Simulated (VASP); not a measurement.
# CsRu4: single point with PBE

The system is CsRu4.

```
CELL_PARAMETERS angstrom
4.19464 -4.90193 0.00000
4.19464 4.90193 0.00000
0.00000 0.00000 2.85443
ATOMIC_POSITIONS crystal
Cs 0.00000 0.00000 0.00000
Ru 0.35363 0.35363 0.00000
Ru 0.32645 0.67355 0.50000
Ru 0.67355 0.32645 0.50000
Ru 0.64637 0.64637 0.00000
```

The cell was generated, and may not be a known phase.

```json
{"Program": "VASP 6.6.1", "Task": "single point", "Functional": "PBE", "Potentials or basis": "VASP PAW PBE potentials, release 64 (Cs_sv, Ru_pv)", "Cutoff": "500 eV", "k mesh": "3 × 3 × 5", "Occupations": "gaussian, width 0.2 eV", "Spin": "no spin polarisation"}
```

```yaml
Pressure: 0.5 GPa
Largest_force: 0.050 eV/Å
Band_gap_on_the_k_mesh: zero (an odd number of electrons rules out a gap without spin polarisation)
```

Forces in eV/Å, atoms in the order of the input:
```
Cs   0.000  0.000  0.000
Ru   0.035  0.000  0.000
Ru   0.000  0.050  0.000
Ru   0.000 -0.050  0.000
Ru  -0.035  0.000  0.000
```

Levels at points of the mesh, in eV from the Fermi level:
| k point | band 30 | band 31 | band 32 | band 33 | band 34 | band 35 |
| --- | --- | --- | --- | --- | --- | --- |
| (0.00, 0.00, 0.00) | -0.68 | -0.65 | -0.39 | 0.44 | 0.64 | 0.90 |

Run time: 48 s on 1 thread of Intel(R) Xeon(R) Processor (Emerald Rapids), on a shared host, peak memory 0.24 GiB.

Caveat: the k points lie up to 0.44 Å⁻¹ apart, too coarse for converged energies and pressures of a metal; spin-orbit coupling is left out, which moves the levels of the heavy elements.
